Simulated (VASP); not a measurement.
Se: single point with LDA

Crystal: Se.

```
CELL_PARAMETERS angstrom
2.64484 0.00000 0.00000
0.00000 2.64484 0.00000
0.00000 0.00000 3.17381
ATOMIC_POSITIONS crystal
Se 0.00000 0.00000 0.00000
```

This cell differs from its parent crystal: ratio of the length along z to the lengths across it x 1.2, volume and fractional coordinates fixed.

- Program: VASP 6.6.1
- Task: single point
- Functional: LDA
- Potentials or basis: VASP PAW LDA potentials, release 64 (Se)
- Cutoff: 520 eV
- k mesh: 18 × 18 × 18
- Occupations: gaussian, width 0.15 eV
- Spin: no spin polarisation
- Dipole correction: no
- Further INCAR settings: ALGO = Normal; EDIFF = 1e-06; NBANDS = 9

```json
{
  "Pressure": "-0.3 GPa",
  "Band gap on the k mesh": "zero (bands 3 and 4 overlap by 6.19 eV)"
}
```

Stress tensor (GPa, compression positive):
```
 0.78  0.00  0.00
 0.00  0.78  0.00
 0.00  0.00 -2.41
```

Levels at points of the mesh, in eV from the Fermi level:
| k point | band 1 | band 2 | band 3 | band 4 | band 5 | band 6 |
| --- | --- | --- | --- | --- | --- | --- |
| (0.00, 0.00, 0.00) | -16.34 | -1.17 | 3.08 | 3.08 | 5.15 | 8.88 |
| (0.50, 0.00, 0.00) | -13.39 | -7.45 | 1.02 | 5.05 | 9.15 | 10.36 |
| (0.50, 0.50, 0.00) | -10.34 | -4.97 | -4.97 | 3.02 | 3.03 | 13.29 |
| (0.00, 0.00, 0.50) | -15.37 | -6.48 | 3.71 | 3.71 | 9.91 | 12.35 |
| (0.50, 0.00, 0.50) | -12.46 | -6.49 | -3.66 | 2.98 | 5.58 | 14.40 |
| (0.50, 0.50, 0.50) | -9.38 | -4.19 | -4.19 | -1.16 | 4.69 | 6.77 |

It took 39 s on 1 thread of Intel(R) Xeon(R) Platinum 8488C (Sapphire Rapids), with other jobs on the host, peak memory 0.2 GiB.
